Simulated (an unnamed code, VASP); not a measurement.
# H3CF: VASP beside the unnamed code

```
H C F
1.0
     3.45588    0.00000    0.07888
     0.00000    7.40748    0.00000
    -2.17746    0.00000    5.90598
H C F
12 4 4
Direct
  0.17376 0.65002 0.39265
  0.82624 0.15002 0.10735
  0.82624 0.34998 0.60735
  0.17376 0.84998 0.89265
  0.00789 0.62111 0.09130
  0.99211 0.12111 0.40870
  0.99211 0.37889 0.90870
  0.00789 0.87889 0.59130
  0.70912 0.52588 0.25243
  0.29088 0.02588 0.24757
  0.29088 0.47412 0.74757
  0.70912 0.97412 0.75243
  0.90721 0.63885 0.23887
  0.09279 0.13885 0.26113
  0.09279 0.36115 0.76113
  0.90721 0.86115 0.73887
  0.68326 0.79827 0.21099
  0.31674 0.29827 0.28901
  0.31674 0.20173 0.78901
  0.68326 0.70173 0.71099
```

Alike in both runs: functional LDA; k mesh 2 × 2 × 2; occupations fermi-dirac, width 0.02 eV; no spin polarisation.

The unnamed code relaxed the structure, and its values are those at the end. VASP's run is a single point on that final structure, the one shown.

|  | VASP | unnamed code |
| --- | --- | --- |
| version | VASP 6.6.1 | unnamed code |
| potentials or method | VASP PAW LDA potentials, release 64 (H, C, F) | PAW plane waves |
| plane-wave cutoff (eV) | 600 | 420 |
| valence electrons in the cell | 56 | 56 |

VASP gave:

| Quantity | Value |
| --- | --- |
| gap on the k mesh at the Fermi level (eV) | 6.98 |
| pressure (GPa) | 0.5 |
| rms of the force components (eV/Å) | 0.133 |

Task: Estimate the unnamed code's values.

Result: gap on the k mesh at the Fermi level (eV): 7.01; pressure (GPa): 0.0; rms of the force components (eV/Å): 0.003.

The unnamed code warns that its potentials were made for another functional, while VASP's fit it. LDA's correlation is that of Perdew and Zunger in VASP and of Perdew and Wang (1992) in the unnamed code. One of these differences is far larger than is usual between the two programs; its cause wasn't traced.

The k mesh is coarse, so the values compare programs but aren't converged.

Time and hardware:

- unnamed code: 12 s of wall time on 6 threads of an AMD EPYC 9R45 (Zen 5), started by `dft run input.yaml --threads 6 --pin off --max-ram 14336MiB --backend cpu --events-out ev --progress --plain --runs-dir out`.

Each time is that of a single run on a host shared with other jobs, which can slow it. The unnamed code's time covers its whole relaxation, of 31 steps. The unnamed code was a development build.
